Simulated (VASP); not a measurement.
**RbMgSbO3: single point with PBE**

Crystal: RbMgSbO3.

```
Sb Rb Mg O
1.0
     3.10053    1.79009    3.71865
    -3.10053    1.79009    3.71865
     0.00000   -3.58018    3.71865
Sb Rb Mg O
1 1 1 3
Direct
  0.57013 0.57013 0.57013
  0.89528 0.89528 0.89528
  0.31854 0.31854 0.31854
  0.49465 0.96726 0.49465
  0.96726 0.49465 0.49465
  0.49465 0.49465 0.96726
```

```json
{
  "Program": "VASP 6.6.1",
  "Task": "single point",
  "Functional": "PBE",
  "Potentials or basis": "VASP PAW PBE potentials, release 64 (Sb_d_GW, Rb_sv, Mg_sv, O)",
  "Cutoff": "840 eV",
  "k mesh": "6 × 6 × 6",
  "Occupations": "fermi-dirac, width 0.05 eV",
  "Spin": "no spin polarisation",
  "Dipole correction": "no",
  "Further INCAR settings": "ALGO = Normal; EDIFF = 1e-06; NBANDS = 35"
}
```

The pressure is 4.0 GPa and the largest force is 0.737 eV/Å. The band gap on the k mesh is 2.77 eV (least direct gap 2.81 eV).

Forces in eV/Å, atoms in the order of the input:
```
Sb   0.000  0.000 -0.737
Rb   0.000  0.000  0.027
Mg   0.000  0.000  0.029
O   -0.162  0.093  0.227
O    0.162  0.093  0.227
O    0.000 -0.187  0.227
```

Stress tensor (GPa, compression positive):
```
3.84 0.00 0.00
0.00 3.84 0.00
0.00 0.00 4.33
```

Levels at points of the mesh, in eV from the valence-band top:
| k point | band 22 | band 23 | band 24 | band 25 | band 26 | band 27 | band 28 | band 29 | band 30 | band 31 |
| --- | --- | --- | --- | --- | --- | --- | --- | --- | --- | --- |
| (0.00, 0.00, 0.00) | -2.61 | -2.34 | -2.19 | -2.19 | -1.61 | 2.77 | 5.00 | 5.00 | 5.99 | 5.99 |
| (0.50, 0.00, 0.00) | -2.63 | -2.56 | -2.26 | -1.96 | -1.37 | 3.12 | 4.64 | 5.03 | 5.70 | 6.45 |
| (0.50, 0.50, 0.00) | -2.74 | -2.41 | -2.30 | -1.85 | -0.64 | 3.15 | 3.57 | 4.75 | 5.40 | 6.57 |
| (0.50, 0.50, 0.50) | -2.58 | -2.04 | -2.04 | -1.55 | 0.00 | 2.81 | 2.81 | 3.26 | 4.40 | 6.97 |

Run time: 3.2 min on 1 thread of Intel(R) Xeon(R) Platinum 8559C (Emerald Rapids), on a shared host, peak memory 0.58 GiB.

Caveat: the cell stands under pressure; spin-orbit coupling is left out, which moves the levels of the heavy elements. A k mesh can miss the band edges.
